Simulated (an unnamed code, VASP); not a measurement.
Two plane-wave programs on SiC

```
Si C
1.0
    -3.07600    0.00000    0.00000
    -1.53800   -2.66389    0.00000
    -3.46050   -1.99792   10.09600
Si C
4 4
Direct
  0.84302 0.84302 0.65375
  0.21802 0.21802 0.15375
  0.98885 0.98885 0.90375
  0.36385 0.36385 0.40375
  0.69865 0.69865 0.84625
  0.07365 0.07365 0.34625
  0.59448 0.59448 0.09625
  0.21948 0.21948 0.59625
```

Alike in both runs: task single point; functional PBE; k mesh 10 × 10 × 3; occupations gaussian, width 0.05 eV; no spin polarisation.

```csv
,VASP,unnamed code
version,VASP 6.6.1,unnamed code
potentials or method,"VASP PAW PBE potentials, release 64 (Si, C)","scalar-relativistic, plane waves, PAW"
plane-wave cutoff (eV),520,420
valence electrons in the cell,32,32
```

```csv
,VASP,unnamed code,unnamed code less VASP
gap on the k mesh at the Fermi level (eV),0.48,0.48,+0.005
least direct gap on the mesh (eV),1.14,1.15,+0.005
pressure (GPa),3.7,3.7,+0.04
"traceless stress, the component that is largest in VASP (GPa)",-11.12,-11.09,+0.028
rms of the force components (eV/Å),0.723,0.723,+0.0003
```

Atom by atom the forces differ by 0.004 eV/Å (rms over components).

Time and hardware:

- unnamed code: 8.2 s of wall time on 2 threads of an Arm Neoverse V1, started by `dft run input.yaml --threads 2 --pin off --max-ram 5120MiB --backend cpu --events-out ev --progress --plain --runs-dir out`.

Each time is that of a single run on a shared host, so it is rough. A time includes anything else that the run computed. The unnamed code was a development build. These times show the scale of the cost.
